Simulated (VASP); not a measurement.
# GaAs (F-43m) in VASP: a series of runs

GaAs is run at these levels: r2SCAN; tasks: single point.

Everything below comes from runs of VASP 6.6.1. Logs are shortened: lines on timing, memory, paths and dates and some standing lists are left out, and cuts for length are marked.

## Step 1: The cell of the first run

Symmetry: F-43m, No. 216, cubic system. The conventional cell has a = 5.723 Å, b = 5.723 Å, c = 5.723 Å, α = 90.00°, β = 90.00°, γ = 90.00°. Within 3.3 Å of Ga (site symmetry -43m) lie 4 As at 2.48 Å. As (site symmetry -43m) has 4 Ga at 2.48 Å within 3.3 Å.

## Step 2: Single point, r2SCAN, non-collinear spin, zero start, spin-orbit coupling (strain +1.0%)

Contents of POSCAR:

```
GaAs
1.0
    0.0000000000      2.8614159464      2.8614159464
    2.8614159464      0.0000000000      2.8614159464
    2.8614159464      2.8614159464      0.0000000000
Ga As
1 1
Direct
    0.0000000000      0.0000000000      0.0000000000
    0.2500000000      0.2500000000      0.2500000000
```

Contents of INCAR.step1:

```
SYSTEM = GaAs
  ALGO = Normal
  EDIFF = 1E-5
  ENCUT = 560
  GGA = PE
  GGA_COMPAT = .FALSE.
  ISMEAR = -1
  LASPH = .TRUE.
  LCHARG = .FALSE.
  LREAL = .FALSE.
  LSORBIT = .TRUE.
  LWAVE = .TRUE.
  MAGMOM = 0 0 0 0 0 0
  NBANDS = 40
  NELM = 200
  PREC = Accurate
  SIGMA = 0.02
```

Contents of INCAR.step2:

```
SYSTEM = GaAs
  ALGO = Normal
  EDIFF = 1E-6
  ENCUT = 560
  GGA_COMPAT = .FALSE.
  ISIF = 2
  ISMEAR = -1
  ISTART = 1
  LASPH = .TRUE.
  LCHARG = .TRUE.
  LMIXTAU = .TRUE.
  LORBIT = 11
  LORBMOM = .TRUE.
  LREAL = .FALSE.
  LSORBIT = .TRUE.
  LVHAR = .TRUE.
  LWAVE = .FALSE.
  MAGMOM = 0 0 0 0 0 0
  METAGGA = R2SCAN
  NBANDS = 40
  NELM = 200
  PREC = Accurate
  SIGMA = 0.02
```

Contents of KPOINTS:

```
k-points
0
G
  8 8 8
  0 0 0
```

Potentials or basis: VASP PAW PBE potentials, release 64 (Ga_d, As_d).

Command:

```
$ cat potpaw_PBE.64/Ga_d/POTCAR potpaw_PBE.64/As_d/POTCAR > POTCAR
$ cp INCAR.step1 INCAR
$ mpirun -np 1 vasp_ncl > vasp.out
$ cp INCAR.step2 INCAR
$ mpirun -np 1 vasp_ncl > vasp.out
```

OUTCAR:

```text
SYSTEM = GaAs
   EDIFF = 1E-6
   ENCUT = 560
   ISIF = 2
   ISMEAR = -1
   ISTART = 1
   LASPH = .TRUE.
   LORBIT = 11
   LREAL = .FALSE.
   LSORBIT = .TRUE.
   METAGGA = R2SCAN
   NELM = 200
   PREC = Accurate

 ion  position               nearest neighbor table
   1  0.000  0.000  0.000-   2 2.48   2 2.48   2 2.48   2 2.48
   2  0.250  0.250  0.250-   1 2.48   1 2.48   1 2.48   1 2.48

  LATTYP: Found a face centered cubic cell.
 ALAT       =     5.7228318928

  Lattice vectors:

 A1 = (   0.0000000000,   2.8614159464,   2.8614159464)
 A2 = (   2.8614159464,   0.0000000000,   2.8614159464)
 A3 = (   2.8614159464,   2.8614159464,   0.0000000000)

Analysis of symmetry for initial positions (statically):
=====================================================================
 Subroutine PRICEL returns:
 Original cell was already a primitive cell.

 Routine SETGRP: Setting up the symmetry group for a
 face centered cubic supercell.

 Subroutine GETGRP returns: Found 24 space group operations
 (whereof 24 operations were pure point group operations)
 out of a pool of 48 trial point group operations.

The static configuration has the point symmetry T_d .

Analysis of symmetry for dynamics (positions and initial velocities):
=====================================================================
 Subroutine PRICEL returns:
 Original cell was already a primitive cell.

 Routine SETGRP: Setting up the symmetry group for a
 face centered cubic supercell.

 Subroutine GETGRP returns: Found 24 space group operations
 (whereof 24 operations were pure point group operations)
 out of a pool of 48 trial point group operations.

The dynamic configuration has the point symmetry T_d .

Analysis of structural, dynamic, and magnetic symmetry:
=====================================================================
 Subroutine PRICEL returns:
 Original cell was already a primitive cell.

 Routine SETGRP: Setting up the symmetry group for a
 face centered cubic supercell.

 Subroutine GETGRP returns: Found 24 space group operations
 (whereof 24 operations were pure point group operations)
 out of a pool of 48 trial point group operations.

The overall configuration has the point symmetry T_d .

 Subroutine INISYM returns: Found 24 space group operations
 (whereof 24 operations are pure point group operations),
 and found     1 'primitive' translations

----------------------------------------------------------------------------------------

                                     Primitive cell

  volume of cell :      46.8568

  direct lattice vectors                    reciprocal lattice vectors
[... 1203 lines left out ...]

  FREE ENERGIE OF THE ION-ELECTRON SYSTEM (eV)
  ---------------------------------------------------
  free  energy   TOTEN  =       -27.0935140925 eV

  energy  without entropy=      -27.0935140910  energy(sigma->0) =      -27.09351409

 orbital moment (x)

 # of ion     p       d       tot
 ----------------------------------------
  1        -0.000   0.000  -0.000
  2        -0.000   0.000  -0.000
 ----------------------------------------
           -0.000   0.000  -0.000

 orbital moment (y)

 # of ion     p       d       tot
 ----------------------------------------
  1        -0.000   0.000  -0.000
  2         0.000  -0.000   0.000
 ----------------------------------------
           -0.000   0.000   0.000

 orbital moment (z)

 # of ion     p       d       tot
 ----------------------------------------
  1        -0.000  -0.000  -0.000
  2         0.000   0.000   0.000
 ----------------------------------------
           -0.000  -0.000  -0.000

 Spin-Orbit-Coupling matrix elements

 Ion:    1  E_soc:     -0.0112221
 l=   1
     0.0000000    -0.0010670    -0.0010670
    -0.0010670     0.0000000    -0.0010670
    -0.0010670    -0.0010670     0.0000000
 l=   2
     0.0000000    -0.0001604     0.0000000    -0.0001604    -0.0006430
    -0.0001604     0.0000000    -0.0004822    -0.0001604    -0.0001607
     0.0000000    -0.0004822     0.0000000    -0.0004822     0.0000000
    -0.0001604    -0.0001604    -0.0004822     0.0000000    -0.0001607
    -0.0006430    -0.0001607     0.0000000    -0.0001607     0.0000000
 l=   3
     0.0000000     0.0000000     0.0000000     0.0000000     0.0000000     0.0000000     0.0000000
     0.0000000     0.0000000     0.0000000     0.0000000     0.0000000     0.0000000     0.0000000
     0.0000000     0.0000000     0.0000000     0.0000000     0.0000000     0.0000000     0.0000000
     0.0000000     0.0000000     0.0000000     0.0000000     0.0000000     0.0000000     0.0000000
     0.0000000     0.0000000     0.0000000     0.0000000     0.0000000     0.0000000     0.0000000
     0.0000000     0.0000000     0.0000000     0.0000000     0.0000000     0.0000000     0.0000000
     0.0000000     0.0000000     0.0000000     0.0000000     0.0000000     0.0000000     0.0000000

 Ion:    2  E_soc:     -0.0267950
 l=   1
     0.0000000    -0.0034828    -0.0034828
    -0.0034828     0.0000000    -0.0034828
    -0.0034828    -0.0034828     0.0000000
 l=   2
     0.0000000    -0.0001986     0.0000000    -0.0001986    -0.0007845
    -0.0001986     0.0000000    -0.0005884    -0.0001986    -0.0001961
     0.0000000    -0.0005884     0.0000000    -0.0005884     0.0000000
    -0.0001986    -0.0001986    -0.0005884     0.0000000    -0.0001961
    -0.0007845    -0.0001961     0.0000000    -0.0001961     0.0000000
 l=   3
     0.0000000     0.0000000     0.0000000     0.0000000     0.0000000     0.0000000     0.0000000
     0.0000000     0.0000000     0.0000000     0.0000000     0.0000000     0.0000000     0.0000000
     0.0000000     0.0000000     0.0000000     0.0000000     0.0000000     0.0000000     0.0000000
     0.0000000     0.0000000     0.0000000     0.0000000     0.0000000     0.0000000     0.0000000
     0.0000000     0.0000000     0.0000000     0.0000000     0.0000000     0.0000000     0.0000000
     0.0000000     0.0000000     0.0000000     0.0000000     0.0000000     0.0000000     0.0000000
     0.0000000     0.0000000     0.0000000     0.0000000     0.0000000     0.0000000     0.0000000

 total charge

# of ion       s       p       d       tot
------------------------------------------
    1        0.847   0.760   9.993  11.599
    2        1.394   2.174  10.039  13.607
--------------------------------------------------
tot          2.241   2.934  20.032  25.206

 magnetization (x)

# of ion       s       p       d       tot
------------------------------------------
    1       -0.000  -0.000   0.000  -0.000
    2       -0.000   0.000   0.000  -0.000
--------------------------------------------------
tot         -0.000  -0.000   0.000  -0.000

 magnetization (y)

# of ion       s       p       d       tot
------------------------------------------
    1        0.000  -0.000   0.000  -0.000
    2        0.000   0.000   0.000   0.000
--------------------------------------------------
tot          0.000  -0.000   0.000  -0.000

 magnetization (z)

# of ion       s       p       d       tot
------------------------------------------
    1       -0.000  -0.000   0.000  -0.000
    2       -0.000   0.000  -0.000   0.000
--------------------------------------------------
tot         -0.000   0.000   0.000  -0.000
```

OSZICAR.step1:

```text
N       E                     dE             d eps       ncg     rms          rms(c)
DAV:   1     0.255608776818E+03    0.25561E+03   -0.12901E+04  4888   0.596E+03
DAV:   2     0.408908613219E+02   -0.21472E+03   -0.20442E+03  3464   0.114E+03
DAV:   3    -0.480152410925E+01   -0.45692E+02   -0.44725E+02  3616   0.205E+02
DAV:   4    -0.835344588562E+01   -0.35519E+01   -0.35337E+01  4112   0.649E+01
DAV:   5    -0.845677138393E+01   -0.10333E+00   -0.10331E+00  3800   0.127E+01    0.320E+00
DAV:   6    -0.831962515134E+01    0.13715E+00   -0.21380E-01  4656   0.838E+00    0.187E+00
DAV:   7    -0.830068914354E+01    0.18936E-01   -0.90391E-02  3760   0.238E+00    0.596E-01
DAV:   8    -0.830198955476E+01   -0.13004E-02   -0.19021E-02  4264   0.222E+00    0.227E-01
DAV:   9    -0.830232395744E+01   -0.33440E-03   -0.18188E-03  3880   0.600E-01    0.920E-02
DAV:  10    -0.830252167072E+01   -0.19771E-03   -0.48118E-04  4264   0.317E-01    0.322E-02
DAV:  11    -0.830256431549E+01   -0.42645E-04   -0.17660E-04  3384   0.166E-01    0.123E-02
DAV:  12    -0.830258617007E+01   -0.21855E-04   -0.37705E-05  3312   0.448E-02    0.378E-03
DAV:  13    -0.830258647097E+01   -0.30090E-06   -0.17809E-06  2632   0.215E-02
   1 F= -.83025865E+01 E0= -.83025716E+01  d E =-.297057E-04  mag=     0.0000    -0.0000    -0.0000
```

Wall time 7.3 min (1 thread of Intel Xeon Platinum 8488C (Sapphire Rapids), shared host); peak memory 0.43 GiB.

What came out:

* Free energy: -27.0935 eV
* Pressure: -1.9 GPa
* Net moment: 0.00 μB per cell
* Valence electrons inside the program's atomic spheres: Ga 11.60; As 13.61

Moments on the atoms (μB; x, y, z):
```
Ga  0.00 0.00 0.00
As  0.00 0.00 0.00
```

Caveat: the cell differs from its parent crystal (strain +1.0%); the PAW data sets were made with another functional, which shifts forces and pressure a little.

## Step 3: Single point, r2SCAN, non-collinear spin, zero start, spin-orbit coupling (strain +2.0%)

Contents of POSCAR:

```
GaAs
1.0
    0.0000000000      2.8897467974      2.8897467974
    2.8897467974      0.0000000000      2.8897467974
    2.8897467974      2.8897467974      0.0000000000
Ga As
1 1
Direct
    0.0000000000      0.0000000000      0.0000000000
    0.2500000000      0.2500000000      0.2500000000
```

Contents of INCAR.step1:

```
ALGO = Normal ; EDIFF = 1E-5
ENCUT = 560 ; GGA = PE
GGA_COMPAT = F ; ISMEAR = -1
LASPH = T ; LCHARG = F
LREAL = F ; LSORBIT = T
LWAVE = T ; MAGMOM = 0 0 0 0 0 0
NBANDS = 40 ; NELM = 200
PREC = Accurate ; SIGMA = 0.02
```

Contents of INCAR.step2:

```
ALGO = Normal ; EDIFF = 1E-6
ENCUT = 560 ; GGA_COMPAT = F
ISIF = 2 ; ISMEAR = -1
ISTART = 1 ; LASPH = T
LCHARG = F ; LMIXTAU = T
LORBIT = 11 ; LORBMOM = T
LREAL = F ; LSORBIT = T
LWAVE = F ; MAGMOM = 0 0 0 0 0 0
METAGGA = R2SCAN ; NBANDS = 40
NELM = 200 ; PREC = Accurate
SIGMA = 0.02
```

Contents of KPOINTS:

```
k-points
0
Gamma
  8 8 8
```

Potentials or basis: VASP PAW PBE potentials, release 64 (Ga_d, As_d).

Command:

```
$ cat potpaw_PBE.64/Ga_d/POTCAR potpaw_PBE.64/As_d/POTCAR > POTCAR
$ cp INCAR.step1 INCAR
$ mpirun -np 1 vasp_ncl > vasp.out
$ cp INCAR.step2 INCAR
$ mpirun -np 1 vasp_ncl > vasp.out
```

Run time: 18 min. Hardware: 1 thread of Intel Xeon Platinum 8259CL at 2.50GHz (Skylake/Cascade Lake), shared host; peak memory 0.45 GiB.

Results (log left out):

| Item | Value |
| --- | --- |
| Free energy | -27.0688 eV |
| Pressure | -3.7 GPa |
| Net moment | 0.00 μB per cell |
| Valence electrons inside the program's atomic spheres | Ga 11.57; As 13.57 |

Moments on the atoms (μB; x, y, z):
```
Ga  0.00 0.00 0.00
As  0.00 0.00 0.00
```

Caveat: the cell differs from its parent crystal (strain +2.0%); the cell stands under tension; the PAW data sets were made with another functional, which shifts forces and pressure a little.
